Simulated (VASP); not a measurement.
# O2 in VASP: single point with LDA

Aim: the single point of O2 with LDA.

All numbers are computed with VASP 6.6.1; they aren't measurements. Logs are shortened: lines on timing, memory, paths and dates and some standing lists are left out, and cuts for length are marked.

## Step 1: The cell of the first run

The cell holds a molecule in a box, 2 atoms: a = 9.000 Å, b = 9.500 Å, c = 10.000 Å, α = 90.00°, β = 90.00°, γ = 90.00°.

## Step 2: Single point, LDA, collinear spin, ferromagnetic start

INCAR reads:

```
SYSTEM = O
ALGO = Normal ; EDIFF = 1E-6
ENCUT = 520 ; GGA_COMPAT = .False.
ISIF = 2 ; ISMEAR = -1
ISPIN = 2 ; LASPH = .True.
LCHARG = .False. ; LORBIT = 11
LREAL = .False. ; LWAVE = .False.
MAGMOM = 1 1 ; NBANDS = 17
NELM = 200 ; NELMDL = -8
PREC = Accurate ; SIGMA = 0.02
```

KPOINTS reads:

```
k-points
0
Gamma
  1 1 1
  0 0 0
```

POSCAR reads:

```
O
1.0
    9.0000000000      0.0000000000      0.0000000000
    0.0000000000      9.5000000000      0.0000000000
    0.0000000000      0.0000000000     10.0000000000
O
2
Direct
    0.5000000000      0.5000000000      0.4400083806
    0.5000000000      0.5000000000      0.5599916194
```

Potentials or basis: VASP PAW LDA potentials, release 64 (O).

Launch:

```
$ cat potpaw_LDA.64/O/POTCAR > POTCAR
$ mpirun -np 1 vasp_gam > vasp.out
```

OUTCAR:

```text
SYSTEM = O
   EDIFF = 1E-6
   ENCUT = 520
   ISIF = 2
   ISMEAR = -1
   ISPIN = 2
   LASPH = .True.
   LORBIT = 11
   LREAL = .False.
   NELM = 200
   NELMDL = -8
   PREC = Accurate

 ion  position               nearest neighbor table
   1  0.500  0.500  0.440-   2 1.20
   2  0.500  0.500  0.560-   1 1.20

  LATTYP: Found a simple orthorhombic cell.
 ALAT       =     9.0000000000
 B/A-ratio  =     1.0555555556
 C/A-ratio  =     1.1111111111

  Lattice vectors:

 A1 = (   9.0000000000,   0.0000000000,   0.0000000000)
 A2 = (   0.0000000000,   9.5000000000,   0.0000000000)
 A3 = (   0.0000000000,   0.0000000000,  10.0000000000)

Analysis of symmetry for initial positions (statically):
=====================================================================
 Subroutine PRICEL returns:
 Original cell was already a primitive cell.

 Routine SETGRP: Setting up the symmetry group for a
 simple orthorhombic supercell.

 Subroutine GETGRP returns: Found  8 space group operations
 (whereof  8 operations were pure point group operations)
 out of a pool of  8 trial point group operations.

The static configuration has the point symmetry D_2h.

Analysis of symmetry for dynamics (positions and initial velocities):
=====================================================================
 Subroutine PRICEL returns:
 Original cell was already a primitive cell.

 Routine SETGRP: Setting up the symmetry group for a
 simple orthorhombic supercell.

 Subroutine GETGRP returns: Found  8 space group operations
 (whereof  8 operations were pure point group operations)
 out of a pool of  8 trial point group operations.

The dynamic configuration has the point symmetry D_2h.

Analysis of structural, dynamic, and magnetic symmetry:
=====================================================================
 Subroutine PRICEL returns:
 Original cell was already a primitive cell.

 Routine SETGRP: Setting up the symmetry group for a
 simple orthorhombic supercell.

 Subroutine GETGRP returns: Found  8 space group operations
 (whereof  8 operations were pure point group operations)
 out of a pool of  8 trial point group operations.

The overall configuration has the point symmetry D_2h.

 Subroutine INISYM returns: Found  8 space group operations
 (whereof  8 operations are pure point group operations),
 and found     1 'primitive' translations

----------------------------------------------------------------------------------------

                                     Primitive cell

  volume of cell :     855.0000

  direct lattice vectors                    reciprocal lattice vectors
     9.000000000  0.000000000  0.000000000     0.111111111  0.000000000  0.000000000
     0.000000000  9.500000000  0.000000000     0.000000000  0.105263158  0.000000000
     0.000000000  0.000000000 10.000000000     0.000000000  0.000000000  0.100000000

  length of vectors
     9.000000000  9.500000000 10.000000000     0.111111111  0.105263158  0.100000000

  position of ions in fractional coordinates (direct lattice)
     0.500000000  0.500000000  0.440008381
     0.500000000  0.500000000  0.559991619

  ion indices of the primitive-cell ions
   primitive index   ion index
                 1           1
                 2           2

----------------------------------------------------------------------------------------

 KPOINTS: k-points

Automatic generation of k-mesh.
 Grid dimensions read from file:
 generate k-points for:    1    1    1

 Generating k-lattice:

  Cartesian coordinates                     Fractional coordinates (reciprocal lattice)
     0.111111111  0.000000000  0.000000000     1.000000000  0.000000000  0.000000000
     0.000000000  0.105263158  0.000000000     0.000000000  1.000000000  0.000000000
     0.000000000  0.000000000  0.100000000     0.000000000  0.000000000  1.000000000

  Length of vectors
     0.111111111  0.105263158  0.100000000

  Shift w.r.t. Gamma in fractional coordinates (k-lattice)
     0.000000000  0.000000000  0.000000000

 Subroutine IBZKPT returns following result:
 ===========================================

 Found      1 irreducible k-points:

 Following reciprocal coordinates:
            Coordinates               Weight
  0.000000  0.000000  0.000000      1.000000
   k-points           NKPTS =      1   k-points in BZ     NKDIM =      1   number of bands    NBANDS=     17
   number of dos      NEDOS =    301   number of ions     NIONS =      2
   total plane-waves  NPLWV = 403200
   dimension x,y,z NGX =    70 NGY =   72 NGZ =   80
   dimension x,y,z NGXF=   140 NGYF=  144 NGZF=  160
   ions per type =               2
   NGX,Y,Z   is equivalent  to a cutoff of  12.93, 12.60, 13.30 a.u.
   NGXF,Y,Z  is equivalent  to a cutoff of  25.86, 25.20, 26.60 a.u.
 SYSTEM =  O
   PREC   = accura    normal or accurate (medium, high low for compatibility)
   ISTART =      0    job   : 0-new  1-cont  2-samecut
   ICHARG =      2    charge: 1-file 2-atom 10-const
   ISPIN  =      2    spin polarized calculation?
   LNONCOLLINEAR =      F non collinear calculations
   LSORBIT =      F    spin-orbit coupling
   LASPH  =      T    aspherical Exc in radial PAW
   ENCUT  =  520.0 eV  38.22 Ry    6.18 a.u.  16.73 17.66 18.59*2*pi/ulx,y,z
   NELM   =    200;   NELMIN=  2; NELMDL= -8     # of ELM steps
   EDIFF  = 0.1E-05   stopping-criterion for ELM
   LREAL  =      F    real-space projection
   EDIFFG = 0.1E-04   stopping-criterion for IOM
   NSW    =      0    number of steps for IOM
   IBRION =     -1    ionic relax: 0-MD 1-quasi-New 2-CG
   NFREE  =      0    steps in history (QN), initial steepest desc. (CG)
   ISIF   =      2    stress and relaxation
   ISYM   =      2    0-nonsym 1-usesym 2-fastsym
   POTIM  = 0.5000    time-step for ionic-motion
   TEBEG  =    0.0;   TEEND  =   0.0 temperature during run
   PSTRESS=    0.0 pullay stress
   NELECT =      12.0000    total number of electrons
   NUPDOWN=      -1.0000    fix difference up-down
   EMIN   =  10.00;   EMAX   =-10.00  energy-range for DOS
   EFERMI =   0.00;   METHOD = LEGACY
   ISMEAR =    -1;   SIGMA  =   0.02  broadening in eV -4-tet -1-fermi 0-gaus
   EFERMI_NEDOS =   21; number of points for ismear=-14 and -15
   IALGO  =     38    algorithm
   IMIX   =      4    mixing-type and parameters
     AMIX     =   0.40;   BMIX     =  1.00
     AMIX_MAG =   1.60;   BMIX_MAG =  1.00
  volume/ion in A,a.u.               =     427.50      2884.91
  Fermi-wavevector in a.u.,A,eV,Ry     =   0.394893  0.746240  2.121703  0.155941
  Thomas-Fermi vector in A             =   1.339966
   LORBIT       =     11    0 simple, 1 ext, 2 COOP (PROOUT), +10 PAW based schemes
   GGA     = CA    functional components
   LHFCALC =     F    Hartree Fock is set to
   AEXX    =    0.0000 exact exchange contribution
   IVDW    =     0    specifies the selected vdW correction
   LEPSILON=     F    determine dielectric tensor
   LRPA    =     F    only Hartree local field effects (RPA)
 spin polarized calculation
  energy-cutoff  :      520.00
  volume of cell :      855.00
 maximum number of plane-waves:     11510
 NGX is ok and might be reduce to    70

 number of electron      12.0000002 magnetization       2.0000000

 Free energy of the ion-electron system (eV)
  ---------------------------------------------------
  ext. energy  EPLUGINS =         0.00000000
  ---------------------------------------------------
  free energy    TOTEN  =       -10.45772494 eV

  energy without entropy =      -10.45772494  energy(sigma->0) =      -10.45772494

 E-fermi :  -6.0923     XC(G=0):  -0.6128

 val. band max:       -6.6778762908   @ k =   0.0000   0.0000   0.0000
 cond. band min:      -4.7127977880   @ k =   0.0000   0.0000   0.0000
 fundamental gap:      1.9650785028
 Fermi energy:        -6.0922860966

 spin component 1

 k-point     1 :       0.0000    0.0000    0.0000
  band No.  band energies     occupation
      1     -33.1502      1.00000
      2     -20.0289      1.00000
      3     -13.6462      1.00000
      4     -13.6462      1.00000
      5     -13.6301      1.00000
      6      -6.6779      1.00000
[... 9 lines left out ...]
     16       2.8964      0.00000
     17       2.9096      0.00000
 Fermi energy:        -6.0922860966

 spin component 2

 k-point     1 :       0.0000    0.0000    0.0000
  band No.  band energies     occupation
      1     -31.9328      1.00000
      2     -18.4091      1.00000
      3     -12.5341      1.00000
      4     -12.0007      1.00000
      5     -12.0007      1.00000
      6      -4.7128      0.00000
[... 9 lines left out ...]
     16       2.9484      0.00000
     17       2.9536      0.00000

------------------------ aborting loop because EDIFF is reached ----------------------------------------

  FORCE on cell =-STRESS in cart. coord.  units (eV):
  Direction    XX          YY          ZZ          XY          YZ          ZX
  --------------------------------------------------------------------------------------
  -------------------------------------------------------------------------------------
  Total       -0.0684506     -0.0683591      2.0585326      0.0000000      0.0000000      0.0000000
  in kB       -0.1282690     -0.1280975      3.8574670      0.0000000      0.0000000      0.0000000
  external PRESSURE =       1.2003669 kB  Pullay stress =       0.0000000 kB

 VOLUME and BASIS-vectors are now :
 -----------------------------------------------------------------------------
  energy-cutoff  :      520.00
  volume of cell :      855.00
      direct lattice vectors                 reciprocal lattice vectors
     9.000000000  0.000000000  0.000000000     0.111111111  0.000000000  0.000000000
     0.000000000  9.500000000  0.000000000     0.000000000  0.105263158  0.000000000
     0.000000000  0.000000000 10.000000000     0.000000000  0.000000000  0.100000000

 POSITION                                       TOTAL-FORCE (eV/Angst)
 -----------------------------------------------------------------------------------
      4.50000      4.75000      4.40008         0.000000      0.000000     -1.784112
      4.50000      4.75000      5.59992         0.000000      0.000000      1.784112
 -----------------------------------------------------------------------------------
    total drift:                                0.000000      0.000000     -0.000000

  FREE ENERGIE OF THE ION-ELECTRON SYSTEM (eV)
  ---------------------------------------------------
  free  energy   TOTEN  =       -10.4577249450 eV

  energy  without entropy=      -10.4577249450  energy(sigma->0) =      -10.45772494

 total charge

# of ion       s       p       d       tot
------------------------------------------
    1        1.602   3.322   0.000   4.924
    2        1.602   3.322   0.000   4.924
--------------------------------------------------
tot          3.205   6.643   0.000   9.848

 magnetization (x)

# of ion       s       p       d       tot
------------------------------------------
    1        0.008   0.795   0.000   0.803
    2        0.008   0.795   0.000   0.803
--------------------------------------------------
tot          0.016   1.590   0.000   1.606
```

It took 35 s on 1 thread of AMD EPYC 7R13 (Zen 3), shared host; peak memory 0.61 GiB.

Results:

```yaml
Free_energy: -10.4577 eV
Largest_force: 1.784 eV/Å
Gap_between_the_frontier_levels: 1.97 eV
Net_moment: 2.00 μB per cell
Site_moments: O +0.80 μB
Valence_electrons_inside_the_program's_atomic_spheres: O 4.92
```

Forces in eV/Å, atoms in the order of the input:
```
O    0.000  0.000 -1.784
O    0.000  0.000  1.784
```

Caveat: the standard files for N, O and F lose accuracy on very short bonds.
